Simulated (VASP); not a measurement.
# CuO (Cc) in VASP: single point with PBEsol

Aim: the single point of CuO with PBEsol.

All numbers are computed with VASP 6.6.1; they aren't measurements. Logs are shortened: lines on timing, memory, paths and dates and some standing lists are left out, and cuts for length are marked.

### 1 The cell of the first run

The structure is monoclinic, space group Cc (No. 9). Conventional cell: a = 4.689 Å, b = 3.427 Å, c = 5.132 Å, α = 90.00°, β = 99.65°, γ = 90.00°. Within 2.5 Å of Cu (site symmetry 1) lie 4 O at 1.91 to 2.02 Å. Within 2.5 Å of O (site symmetry 1) lie 4 Cu at 1.91 to 2.02 Å.

### 2 Single point, PBEsol, collinear spin, zero start

Contents of INCAR:

```
SYSTEM = CuO
PREC = Accurate
ENCUT = 820
EDIFF = 1E-6
ISMEAR = 0
SIGMA = 0.05
LREAL = .False.
LASPH = .True.
NELM = 200
ALGO = Normal
ISIF = 2
LWAVE = .False.
LCHARG = .False.
ISPIN = 2
MAGMOM = 0 0 0 0
LORBIT = 11
LMAXMIX = 4
GGA = PS
NBANDS = 37
GGA_COMPAT = .False.
```

Contents of KPOINTS:

```
regular mesh
0
Gamma
  7 7 4
  0 0 0
```

Contents of POSCAR:

```
CuO
1.0
    2.3446497600     -1.7133998200      0.0000000000
    2.3446497600      1.7133998200      0.0000000000
   -0.8605499100      0.0000000000      5.0594394800
Cu O
2 2
Direct
    0.0032000000      0.4968000000      0.0000000000
    0.4968000000      0.0032000000      0.5000000000
    0.5714000000      0.4056000000      0.2537000000
    0.4056000000      0.5714000000      0.7537000000
```

Potentials or basis: VASP PAW PBE potentials, release 64 (Cu_sv_GW, O).

Started as:

```
cat potpaw_PBE.64/Cu_sv_GW/POTCAR potpaw_PBE.64/O/POTCAR > POTCAR
mpirun -np 1 vasp_std > vasp.out
```

OUTCAR:

```text
SYSTEM = CuO
   PREC = Accurate
   ENCUT = 820
   EDIFF = 1E-6
   ISMEAR = 0
   LREAL = .False.
   LASPH = .True.
   NELM = 200
   ISIF = 2
   ISPIN = 2
   LORBIT = 11
   GGA = PS

 ion  position               nearest neighbor table
   1  0.003  0.497  0.000-   4 1.91   3 1.93   4 1.98   3 2.02
   2  0.497  0.003  0.500-   3 1.91   4 1.93   3 1.98   4 2.02
   3  0.571  0.406  0.254-   2 1.91   1 1.93   2 1.98   1 2.02
   4  0.406  0.571  0.754-   1 1.91   2 1.93   1 1.98   2 2.02

  LATTYP: Found a base centered monoclinic cell.
 ALAT       =     4.6892995200
 B/A-ratio  =     0.7307700490
 C/A-ratio  =     1.0944283419
 COS(beta)  =    -0.1676798045

  Lattice vectors:

 A1 = (   2.3446497600,  -1.7133998200,   0.0000000000)
 A2 = (   2.3446497600,   1.7133998200,   0.0000000000)
 A3 = (  -0.8605499100,   0.0000000000,   5.0594394800)

Analysis of symmetry for initial positions (statically):
=====================================================================
 Subroutine PRICEL returns:
 Original cell was already a primitive cell.

 Routine SETGRP: Setting up the symmetry group for a
 base centered monoclinic supercell.

 Subroutine GETGRP returns: Found  2 space group operations
 (whereof  1 operations were pure point group operations)
 out of a pool of  4 trial point group operations.

The static configuration has the point symmetry C_1 .
 The point group associated with its full space group is C_1h.

Analysis of symmetry for dynamics (positions and initial velocities):
=====================================================================
 Subroutine PRICEL returns:
 Original cell was already a primitive cell.

 Routine SETGRP: Setting up the symmetry group for a
 base centered monoclinic supercell.

 Subroutine GETGRP returns: Found  2 space group operations
 (whereof  1 operations were pure point group operations)
 out of a pool of  4 trial point group operations.

The dynamic configuration has the point symmetry C_1 .
 The point group associated with its full space group is C_1h.

Analysis of structural, dynamic, and magnetic symmetry:
=====================================================================
 Subroutine PRICEL returns:
 Original cell was already a primitive cell.

 Routine SETGRP: Setting up the symmetry group for a
 base centered monoclinic supercell.

 Subroutine GETGRP returns: Found  2 space group operations
 (whereof  1 operations were pure point group operations)
 out of a pool of  4 trial point group operations.

The overall configuration has the point symmetry C_1 .
 The point group associated with its full space group is C_1h.

 Subroutine INISYM returns: Found  2 space group operations
 (whereof  1 operations are pure point group operations),
 and found     1 'primitive' translations

----------------------------------------------------------------------------------------

                                     Primitive cell

  volume of cell :      40.6508

  direct lattice vectors                    reciprocal lattice vectors
     2.344649760 -1.713399820  0.000000000     0.213251467 -0.291817470  0.036271514
     2.344649760  1.713399820  0.000000000     0.213251467  0.291817470  0.036271514
    -0.860549910  0.000000000  5.059439480     0.000000000  0.000000000  0.197650353

  length of vectors
     2.903983719  2.903983719  5.132102298     0.363248188  0.363248188  0.197650353

  position of ions in fractional coordinates (direct lattice)
     0.003200000  0.496800000  0.000000000
     0.496800000  0.003200000  0.500000000
     0.571400000  0.405600000  0.253700000
     0.405600000  0.571400000  0.753700000

  ion indices of the primitive-cell ions
   primitive index   ion index
                 1           1
                 2           2
                 3           3
                 4           4

----------------------------------------------------------------------------------------

 KPOINTS: regular mesh

Automatic generation of k-mesh.
 Grid dimensions read from file:
 generate k-points for:    7    7    4

 Generating k-lattice:

  Cartesian coordinates                     Fractional coordinates (reciprocal lattice)
     0.030464495 -0.041688210  0.005181645     0.142857143  0.000000000  0.000000000
     0.030464495  0.041688210  0.005181645     0.000000000  0.142857143  0.000000000
     0.000000000  0.000000000  0.049412588     0.000000000  0.000000000  0.250000000

  Length of vectors
     0.051892598  0.051892598  0.049412588

  Shift w.r.t. Gamma in fractional coordinates (k-lattice)
     0.000000000  0.000000000  0.000000000

 Subroutine IBZKPT returns following result:
 ===========================================

 Found     60 irreducible k-points:

 Following reciprocal coordinates:
            Coordinates               Weight
  0.000000  0.000000  0.000000      1.000000
  0.142857  0.000000  0.000000      4.000000
  0.285714  0.000000  0.000000      4.000000
  0.428571  0.000000  0.000000      4.000000
  0.142857  0.142857  0.000000      2.000000
  0.285714  0.142857  0.000000      4.000000
[... 16 lines left out ...]
 -0.142857 -0.000000  0.250000      4.000000
  0.142857  0.142857  0.250000      2.000000
 [... further k-points ...]
   k-points           NKPTS =     60   k-points in BZ     NKDIM =     60   number of bands    NBANDS=     37
   number of dos      NEDOS =    301   number of ions     NIONS =      4
   total plane-waves  NPLWV =  37632
   dimension x,y,z NGX =    28 NGY =   28 NGZ =   48
   dimension x,y,z NGXF=    56 NGYF=   56 NGZF=   96
   ions per type =               2   2
   NGX,Y,Z   is equivalent  to a cutoff of  16.03, 16.03, 15.55 a.u.
   NGXF,Y,Z  is equivalent  to a cutoff of  32.06, 32.06, 31.10 a.u.
 SYSTEM =  CuO
   PREC   = accura    normal or accurate (medium, high low for compatibility)
   ISTART =      0    job   : 0-new  1-cont  2-samecut
   ICHARG =      2    charge: 1-file 2-atom 10-const
   ISPIN  =      2    spin polarized calculation?
   LNONCOLLINEAR =      F non collinear calculations
   LSORBIT =      F    spin-orbit coupling
   LASPH  =      T    aspherical Exc in radial PAW
   ENCUT  =  820.0 eV  60.27 Ry    7.76 a.u.   6.78  6.78 11.98*2*pi/ulx,y,z
   NELM   =    200;   NELMIN=  2; NELMDL= -5     # of ELM steps
   EDIFF  = 0.1E-05   stopping-criterion for ELM
   LREAL  =      F    real-space projection
   EDIFFG = 0.1E-04   stopping-criterion for IOM
   NSW    =      0    number of steps for IOM
   IBRION =     -1    ionic relax: 0-MD 1-quasi-New 2-CG
   NFREE  =      0    steps in history (QN), initial steepest desc. (CG)
   ISIF   =      2    stress and relaxation
   ISYM   =      2    0-nonsym 1-usesym 2-fastsym
   POTIM  = 0.5000    time-step for ionic-motion
   TEBEG  =    0.0;   TEEND  =   0.0 temperature during run
   PSTRESS=    0.0 pullay stress
   NELECT =      50.0000    total number of electrons
   NUPDOWN=      -1.0000    fix difference up-down
   EMIN   =  10.00;   EMAX   =-10.00  energy-range for DOS
   EFERMI =   0.00;   METHOD = LEGACY
   ISMEAR =     0;   SIGMA  =   0.05  broadening in eV -4-tet -1-fermi 0-gaus
   EFERMI_NEDOS =   21; number of points for ismear=-14 and -15
   IALGO  =     38    algorithm
   IMIX   =      4    mixing-type and parameters
     AMIX     =   0.40;   BMIX     =  1.00
     AMIX_MAG =   1.60;   BMIX_MAG =  1.00
  volume/ion in A,a.u.               =      10.16        68.58
  Fermi-wavevector in a.u.,A,eV,Ry     =   1.754049  3.314673 41.860895  3.076689
  Thomas-Fermi vector in A             =   2.824066
   LORBIT       =     11    0 simple, 1 ext, 2 COOP (PROOUT), +10 PAW based schemes
   GGA     = PS    functional components
   LHFCALC =     F    Hartree Fock is set to
   AEXX    =    0.0000 exact exchange contribution
   IVDW    =     0    specifies the selected vdW correction
   LEPSILON=     F    determine dielectric tensor
   LRPA    =     F    only Hartree local field effects (RPA)
 spin polarized calculation
 Gauss-broadening in eV      SIGMA  =   0.05
  energy-cutoff  :      820.00
  volume of cell :       40.65
 maximum number of plane-waves:      2180
   NGX = 13   NGY = 13   NGZ = 23

 number of electron      49.9999991 magnetization      -0.0000009

 number of electron      49.9999991 magnetization       0.0001394

 Free energy of the ion-electron system (eV)
  ---------------------------------------------------
  ext. energy  EPLUGINS =         0.00000000
  ---------------------------------------------------
  free energy    TOTEN  =       -21.47769908 eV

  energy without entropy =      -21.47421022  energy(sigma->0) =      -21.47595465

 E-fermi :   5.5384     XC(G=0): -12.5403

 val. band max:        5.5209242004   @ k =   0.4286   0.2857   0.5000
 cond. band min:       5.5632574570   @ k =  -0.1429  -0.0000   0.2500
 fundamental gap:      0.0423332566
 Fermi energy:         5.5383628523

 spin component 1

 k-point     1 :       0.0000    0.0000    0.0000
  band No.  band energies     occupation
      1    -106.7172      1.00000
      2    -106.7167      1.00000
      3     -64.3989      1.00000
      4     -64.3987      1.00000
      5     -64.3652      1.00000
      6     -64.3566      1.00000
[... 29 lines left out ...]
     36      24.0237      0.00000
     37      25.8749      0.00000

 k-point     2 :       0.1429    0.0000    0.0000
  band No.  band energies     occupation
      1    -106.7171      1.00000
      2    -106.7165      1.00000
      3     -64.4012      1.00000
      4     -64.3988      1.00000
      5     -64.3648      1.00000
      6     -64.3569      1.00000
[... 29 lines left out ...]
     36      24.0534      0.00000
     37      26.4047      0.00000
[... 838 lines left out ...]
     36      24.7818      0.00000
     37      25.0178      0.00000

 k-point    24 :       0.1429    0.1429    0.2500
  band No.  band energies     occupation
      1    -106.7170      1.00000
      2    -106.7166      1.00000
      3     -64.4020      1.00000
      4     -64.4003      1.00000
      5     -64.3639      1.00000
      6     -64.3583      1.00000
[... 29 lines left out ...]
     36      23.7025      0.00000
     37      25.5385      0.00000

 [... further k-points ...]

 spin component 2

 k-point     1 :       0.0000    0.0000    0.0000
  band No.  band energies     occupation
      1    -106.7172      1.00000
      2    -106.7166      1.00000
      3     -64.3988      1.00000
      4     -64.3986      1.00000
      5     -64.3652      1.00000
      6     -64.3565      1.00000
[... 29 lines left out ...]
     36      24.0243      0.00000
     37      25.9722      0.00000

 k-point     2 :       0.1429    0.0000    0.0000
  band No.  band energies     occupation
      1    -106.7171      1.00000
      2    -106.7165      1.00000
      3     -64.4011      1.00000
      4     -64.3987      1.00000
      5     -64.3648      1.00000
      6     -64.3569      1.00000
[... 29 lines left out ...]
     36      24.0534      0.00000
     37      26.3558      0.00000
[... 838 lines left out ...]
     36      24.7818      0.00000
     37      25.0179      0.00000

 k-point    24 :       0.1429    0.1429    0.2500
  band No.  band energies     occupation
      1    -106.7169      1.00000
      2    -106.7166      1.00000
      3     -64.4019      1.00000
      4     -64.4003      1.00000
      5     -64.3639      1.00000
      6     -64.3582      1.00000
[... 29 lines left out ...]
     36      23.7026      0.00000
     37      25.6423      0.00000

 [... further k-points ...]

------------------------ aborting loop because EDIFF is reached ----------------------------------------

  FORCE on cell =-STRESS in cart. coord.  units (eV):
  Direction    XX          YY          ZZ          XY          YZ          ZX
  --------------------------------------------------------------------------------------
  -------------------------------------------------------------------------------------
  Total       -0.9233706     -0.2270794     -1.2295452      0.0000000      0.0000000     -0.2552420
  in kB      -36.3929723     -8.9499198    -48.4602884      0.0000000      0.0000000    -10.0598989
  external PRESSURE =     -31.2677268 kB  Pullay stress =       0.0000000 kB

 VOLUME and BASIS-vectors are now :
 -----------------------------------------------------------------------------
  energy-cutoff  :      820.00
  volume of cell :       40.65
      direct lattice vectors                 reciprocal lattice vectors
     2.344649760 -1.713399820  0.000000000     0.213251467 -0.291817470  0.036271514
     2.344649760  1.713399820  0.000000000     0.213251467  0.291817470  0.036271514
    -0.860549910  0.000000000  5.059439480     0.000000000  0.000000000  0.197650353

 POSITION                                       TOTAL-FORCE (eV/Angst)
 -----------------------------------------------------------------------------------
      1.17232      0.84573      0.00000        -0.592913      0.327247      0.229033
      0.74205     -0.84573      2.52972        -0.592913     -0.327247      0.229033
      2.07240     -0.28408      1.28358         0.592913      0.423778     -0.229033
      1.64213      0.28408      3.81330         0.592913     -0.423778     -0.229033
 -----------------------------------------------------------------------------------
    total drift:                                0.000561      0.000000      0.000569

  FREE ENERGIE OF THE ION-ELECTRON SYSTEM (eV)
  ---------------------------------------------------
  free  energy   TOTEN  =       -21.4776990803 eV

  energy  without entropy=      -21.4742102183  energy(sigma->0) =      -21.47595465

 total charge

# of ion       s       p       d       f       tot
--------------------------------------------------
    1        2.244   6.372   8.859   0.013  17.488
    2        2.244   6.372   8.859   0.013  17.488
    3        1.567   3.365   0.000   0.000   4.932
    4        1.567   3.365   0.000   0.000   4.932
--------------------------------------------------
tot          7.622  19.474  17.718   0.026  44.840

 magnetization (x)

# of ion       s       p       d       f       tot
--------------------------------------------------
    1       -0.000   0.000   0.000   0.000   0.000
    2       -0.000   0.000   0.000   0.000   0.000
    3        0.000   0.000   0.000   0.000   0.000
    4        0.000   0.000   0.000   0.000   0.000
--------------------------------------------------
tot          0.000   0.000   0.000   0.000   0.000
```

Wall time 6.6 min (1 thread of Intel Xeon Platinum 8375C at 2.90GHz (Ice Lake), shared host); peak memory 0.41 GiB.

Results:

| Quantity | Value |
| --- | --- |
| Free energy | -21.4777 eV |
| Pressure | -3.1 GPa |
| Largest force | 0.764 eV/Å |
| Band gap on the k mesh | zero (filled and empty bands overlap) |
| Net moment | 0.00 μB per cell |
| Valence electrons inside the program's atomic spheres | Cu 17.49; O 4.93 |

Forces on the atoms (eV/Å):
```
Cu  -0.593  0.327  0.229
Cu  -0.593 -0.327  0.229
O    0.593  0.424 -0.229
O    0.593 -0.424 -0.229
```

Caveat: the cell stands under tension; the PAW data sets were made with another functional, which shifts forces and pressure a little; semilocal functionals often make such compounds metallic where correlation or magnetic order opens a gap, which also shifts bond lengths. With open d or f shells a metallic result of PBEsol can be an artefact of self-interaction; +U or a hybrid may open a gap.

The gap in the log of VASP goes by the Fermi energy; the results here count the filled bands.